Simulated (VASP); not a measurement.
# HfSc (P1) in VASP: single point with LDA

Aim: the single point of HfSc with LDA.

Everything below comes from runs of VASP 6.6.1. Logs are shortened: lines on timing, memory, paths and dates and some standing lists are left out, and cuts for length are marked.

**1. The cell of the first run**

The typed cell holds 2 atoms: a = 3.267 Å, b = 3.184 Å, c = 5.122 Å, α = 91.19°, β = 88.31°, γ = 120.14°.

**2. Single point, LDA**

Input file INCAR:

```
  ALGO = Normal
  EDIFF = 1E-6
  ENCUT = 520
  ISIF = 2
  ISMEAR = 1
  LASPH = True
  LCHARG = False
  LREAL = False
  LWAVE = False
  NBANDS = 18
  NELM = 60
  PREC = Accurate
  SIGMA = 0.05
```

Input file KPOINTS:

```
k-points
0
Gamma
  6 6 4
```

Input file POSCAR:

```
HfSc
1.0
    3.2664100000      0.0203800000      0.0480100000
   -1.6155500000      2.7434600000     -0.0331300000
    0.0756300000     -0.0166000000      5.1212800000
Hf Sc
1 1
Direct
    0.6804500000      0.3358500000      0.5488700000
    0.3435200000      0.6488300000      0.9811900000
```

Potentials or basis: VASP PAW LDA potentials, release 64 (Hf_pv, Sc_sv).

Run with:

```console
$ cat potpaw_LDA.64/Hf_pv/POTCAR potpaw_LDA.64/Sc_sv/POTCAR > POTCAR
$ mpirun -np 1 vasp_std > vasp.out
```

OUTCAR:

```text
EDIFF = 1E-6
   ENCUT = 520
   ISIF = 2
   ISMEAR = 1
   LASPH = True
   LREAL = False
   NELM = 60
   PREC = Accurate

 ion  position               nearest neighbor table
   1  0.680  0.336  0.549-   2 2.82   2 2.92   2 2.93   2 3.42   2 3.46   2 3.47
   2  0.344  0.649  0.981-   1 2.82   1 2.92   1 2.93   1 3.42   1 3.46   1 3.47

  LATTYP: Found a triclinic cell.
 ALAT       =     3.2668263793
 B/A-ratio  =     0.9746373889
 C/A-ratio  =     1.5678412990
 COS(alpha) =     0.0206889963
 COS(beta)  =     0.0294385446
 COS(gamma) =     0.5021138422

  Lattice vectors:

 A1 = (  -3.2664100000,  -0.0203800000,  -0.0480100000)
 A2 = (  -1.6155500000,   2.7434600000,  -0.0331300000)
 A3 = (  -0.0756300000,   0.0166000000,  -5.1212800000)

Analysis of symmetry for initial positions (statically):
=====================================================================
 Subroutine PRICEL returns:
 Original cell was already a primitive cell.

 Routine SETGRP: Setting up the symmetry group for a
 triclinic supercell.

 Subroutine GETGRP returns: Found  1 space group operations
 (whereof  1 operations were pure point group operations)
 out of a pool of  2 trial point group operations.

The static configuration has the point symmetry C_1 .

Analysis of symmetry for dynamics (positions and initial velocities):
=====================================================================
 Subroutine PRICEL returns:
 Original cell was already a primitive cell.

 Routine SETGRP: Setting up the symmetry group for a
 triclinic supercell.

 Subroutine GETGRP returns: Found  1 space group operations
 (whereof  1 operations were pure point group operations)
 out of a pool of  2 trial point group operations.

The dynamic configuration has the point symmetry C_1 .

 Subroutine INISYM returns: Found  1 space group operations
 (whereof  1 operations are pure point group operations),
 and found     1 'primitive' translations

----------------------------------------------------------------------------------------

                                     Primitive cell

  volume of cell :      46.0512

  direct lattice vectors                    reciprocal lattice vectors
     3.266410000  0.020380000  0.048010000     0.305083544  0.179608138 -0.003923233
    -1.615550000  2.743460000 -0.033130000    -0.002283731  0.363173014  0.001210906
     0.075630000 -0.016600000  5.121280000    -0.002874813  0.000665641  0.195308296

  length of vectors
     3.266826379  3.183971132  5.121865314     0.354048647  0.363182213  0.195330587

  position of ions in fractional coordinates (direct lattice)
     0.680450000  0.335850000  0.548870000
     0.343520000  0.648830000  0.981190000

  ion indices of the primitive-cell ions
   primitive index   ion index
                 1           1
                 2           2

----------------------------------------------------------------------------------------

 KPOINTS: k-points

Automatic generation of k-mesh.
 Grid dimensions read from file:
 generate k-points for:    6    6    4

 Generating k-lattice:

  Cartesian coordinates                     Fractional coordinates (reciprocal lattice)
     0.050847257  0.029934690 -0.000653872     0.166666667  0.000000000 -0.000000000
    -0.000380622  0.060528836  0.000201818     0.000000000  0.166666667 -0.000000000
    -0.000718703  0.000166410  0.048827074     0.000000000  0.000000000  0.250000000

  Length of vectors
     0.059008108  0.060530369  0.048832647

  Shift w.r.t. Gamma in fractional coordinates (k-lattice)
     0.000000000  0.000000000  0.000000000

 Subroutine IBZKPT returns following result:
 ===========================================

 Found     76 irreducible k-points:

 Following reciprocal coordinates:
            Coordinates               Weight
  0.000000  0.000000  0.000000      1.000000
  0.166667  0.000000  0.000000      2.000000
  0.333333  0.000000  0.000000      2.000000
  0.500000  0.000000  0.000000      1.000000
 -0.000000  0.166667 -0.000000      2.000000
  0.166667  0.166667  0.000000      2.000000
[... 16 lines left out ...]
  0.333333 -0.000000  0.250000      2.000000
  0.500000  0.000000  0.250000      2.000000
 [... further k-points ...]
   k-points           NKPTS =     76   k-points in BZ     NKDIM =     76   number of bands    NBANDS=     18
   number of dos      NEDOS =    301   number of ions     NIONS =      2
   total plane-waves  NPLWV =  23040
   dimension x,y,z NGX =    24 NGY =   24 NGZ =   40
   dimension x,y,z NGXF=    48 NGYF=   48 NGZF=   80
   ions per type =               1   1
   NGX,Y,Z   is equivalent  to a cutoff of  12.21, 12.53, 12.98 a.u.
   NGXF,Y,Z  is equivalent  to a cutoff of  24.43, 25.06, 25.97 a.u.
 SYSTEM =  unknown system
   PREC   = accura    normal or accurate (medium, high low for compatibility)
   ISTART =      0    job   : 0-new  1-cont  2-samecut
   ICHARG =      2    charge: 1-file 2-atom 10-const
   ISPIN  =      1    spin polarized calculation?
   LNONCOLLINEAR =      F non collinear calculations
   LSORBIT =      F    spin-orbit coupling
   LASPH  =      T    aspherical Exc in radial PAW
   ENCUT  =  520.0 eV  38.22 Ry    6.18 a.u.   6.07  5.92  9.52*2*pi/ulx,y,z
   NELM   =     60;   NELMIN=  2; NELMDL= -5     # of ELM steps
   EDIFF  = 0.1E-05   stopping-criterion for ELM
   LREAL  =      F    real-space projection
   EDIFFG = 0.1E-04   stopping-criterion for IOM
   NSW    =      0    number of steps for IOM
   IBRION =     -1    ionic relax: 0-MD 1-quasi-New 2-CG
   NFREE  =      0    steps in history (QN), initial steepest desc. (CG)
   ISIF   =      2    stress and relaxation
   ISYM   =      2    0-nonsym 1-usesym 2-fastsym
   POTIM  = 0.5000    time-step for ionic-motion
   TEBEG  =    0.0;   TEEND  =   0.0 temperature during run
   PSTRESS=    0.0 pullay stress
   NELECT =      21.0000    total number of electrons
   NUPDOWN=      -1.0000    fix difference up-down
   EMIN   =  10.00;   EMAX   =-10.00  energy-range for DOS
   EFERMI =   0.00;   METHOD = LEGACY
   ISMEAR =     1;   SIGMA  =   0.05  broadening in eV -4-tet -1-fermi 0-gaus
   EFERMI_NEDOS =   21; number of points for ismear=-14 and -15
   IALGO  =     38    algorithm
   IMIX   =      4    mixing-type and parameters
     AMIX     =   0.40;   BMIX     =  1.00
     AMIX_MAG =   1.60;   BMIX_MAG =  1.00
  volume/ion in A,a.u.               =      23.03       155.38
  Fermi-wavevector in a.u.,A,eV,Ry     =   1.260088  2.381221 21.603620  1.587821
  Thomas-Fermi vector in A             =   2.393615
   LORBIT       =      0    0 simple, 1 ext, 2 COOP (PROOUT), +10 PAW based schemes
   GGA     = CA    functional components
   LHFCALC =     F    Hartree Fock is set to
   AEXX    =    0.0000 exact exchange contribution
   IVDW    =     0    specifies the selected vdW correction
   LEPSILON=     F    determine dielectric tensor
   LRPA    =     F    only Hartree local field effects (RPA)
 non-spin polarized calculation
 Methfessel and Paxton  Order N= 1 SIGMA  =   0.05
  energy-cutoff  :      520.00
  volume of cell :       46.05
 maximum number of plane-waves:      1255
   NGX = 13   NGY = 11   NGZ = 19

 number of electron      21.0000001 magnetization

 Free energy of the ion-electron system (eV)
  ---------------------------------------------------
  ext. energy  EPLUGINS =         0.00000000
  ---------------------------------------------------
  free energy    TOTEN  =       -17.11923161 eV

  energy without entropy =      -17.11907245  energy(sigma->0) =      -17.11917856

 E-fermi :   4.0099     XC(G=0): -10.8419

 val. band max:        3.9933292658   @ k =   0.3333   0.0000   0.0000
 cond. band min:       4.0198635136   @ k =   0.5000   0.3333   0.2500
 fundamental gap:      0.0265342478
 Fermi energy:         4.0098570677

 k-point     1 :       0.0000    0.0000    0.0000
  band No.  band energies     occupation
      1     -44.3445      2.00000
      2     -26.3045      2.00000
      3     -25.9117      2.00000
      4     -25.8811      2.00000
      5     -23.2989      2.00000
      6     -23.1681      2.00000
[... 10 lines left out ...]
     17       7.2771      0.00000
     18       8.9016      0.00000

 k-point     2 :       0.1667    0.0000    0.0000
  band No.  band energies     occupation
      1     -44.3326      2.00000
      2     -26.2803      2.00000
      3     -26.0427      2.00000
      4     -25.9110      2.00000
      5     -23.2976      2.00000
      6     -23.2543      2.00000
[... 10 lines left out ...]
     17       7.2662      0.00000
     18       9.2666      0.00000

 k-point     3 :       0.3333    0.0000    0.0000
  band No.  band energies     occupation
      1     -44.3088      2.00000
      2     -26.2998      2.00000
      3     -26.2294      2.00000
      4     -25.9679      2.00000
      5     -23.4275      2.00000
      6     -23.2914      2.00000
[... 10 lines left out ...]
     17       8.6124      0.00000
     18       9.5022      0.00000

 k-point     4 :       0.5000    0.0000    0.0000
  band No.  band energies     occupation
      1     -44.2969      2.00000
      2     -26.4223      2.00000
      3     -26.2059      2.00000
      4     -25.9959      2.00000
      5     -23.5103      2.00000
      6     -23.2905      2.00000
[... 375 lines left out ...]
      4     -25.9105      2.00000
      5     -23.3113      2.00000
      6     -23.2520      2.00000
[... 10 lines left out ...]
     17       7.5213      0.00000
     18       9.0799      0.00000

 k-point    23 :       0.3333   -0.0000    0.2500
  band No.  band energies     occupation
      1     -44.3089      2.00000
      2     -26.3036      2.00000
      3     -26.2299      2.00000
      4     -25.9672      2.00000
      5     -23.4221      2.00000
      6     -23.2910      2.00000
[... 10 lines left out ...]
     17       8.3844      0.00000
     18       9.2226      0.00000

 k-point    24 :       0.5000    0.0000    0.2500
  band No.  band energies     occupation
      1     -44.2969      2.00000
      2     -26.4265      2.00000
      3     -26.2096      2.00000
      4     -25.9952      2.00000
      5     -23.5032      2.00000
      6     -23.2860      2.00000
[... 10 lines left out ...]
     17       8.8767      0.00000
     18      10.0250      0.00000

 [... further k-points ...]

------------------------ aborting loop because EDIFF is reached ----------------------------------------

  FORCE on cell =-STRESS in cart. coord.  units (eV):
  Direction    XX          YY          ZZ          XY          YZ          ZX
  --------------------------------------------------------------------------------------
  -------------------------------------------------------------------------------------
  Total       -1.7034615     -1.3831062      0.1809321     -0.3882240      0.0546640     -0.4586234
  in kB      -59.2654420    -48.1199030      6.2948422    -13.5067729      1.9018251    -15.9560520
  external PRESSURE =     -33.6968343 kB  Pullay stress =       0.0000000 kB

 VOLUME and BASIS-vectors are now :
 -----------------------------------------------------------------------------
  energy-cutoff  :      520.00
  volume of cell :       46.05
      direct lattice vectors                 reciprocal lattice vectors
     3.266410000  0.020380000  0.048010000     0.305083544  0.179608138 -0.003923233
    -1.615550000  2.743460000 -0.033130000    -0.002283731  0.363173014  0.001210906
     0.075630000 -0.016600000  5.121280000    -0.002874813  0.000665641  0.195308296

 POSITION                                       TOTAL-FORCE (eV/Angst)
 -----------------------------------------------------------------------------------
      1.72156      0.92615      2.83246         0.196504     -0.093011     -1.454639
      0.14807      1.77075      5.01995        -0.196504      0.093011      1.454639
 -----------------------------------------------------------------------------------
    total drift:                               -0.000024     -0.000052     -0.000327

  FREE ENERGIE OF THE ION-ELECTRON SYSTEM (eV)
  ---------------------------------------------------
  free  energy   TOTEN  =       -17.1192316120 eV

  energy  without entropy=      -17.1190724464  energy(sigma->0) =      -17.11917856
```

It took 50 s on 1 thread of AMD EPYC 7R43 (Zen 3), shared host; peak memory 0.16 GiB.

Results:

* Free energy: -17.1192 eV
* Pressure: -3.4 GPa
* Largest force: 1.471 eV/Å
* Band gap on the k mesh: zero (an odd number of electrons rules out a gap without spin polarisation)

Forces on the atoms (eV/Å):
```
Hf   0.197 -0.093 -1.455
Sc  -0.197  0.093  1.455
```

Stress tensor (GPa, compression positive):
```
-5.93 -1.35 -1.60
-1.35 -4.81  0.19
-1.60  0.19  0.63
```

Caveat: the k points lie up to 0.37 Å⁻¹ apart, too coarse for converged energies and pressures of a metal; spin-orbit coupling is left out, which moves the levels of the heavy elements; forces of over 1 eV/Å act on the atoms, so gaps and moduli don't describe the material at rest.
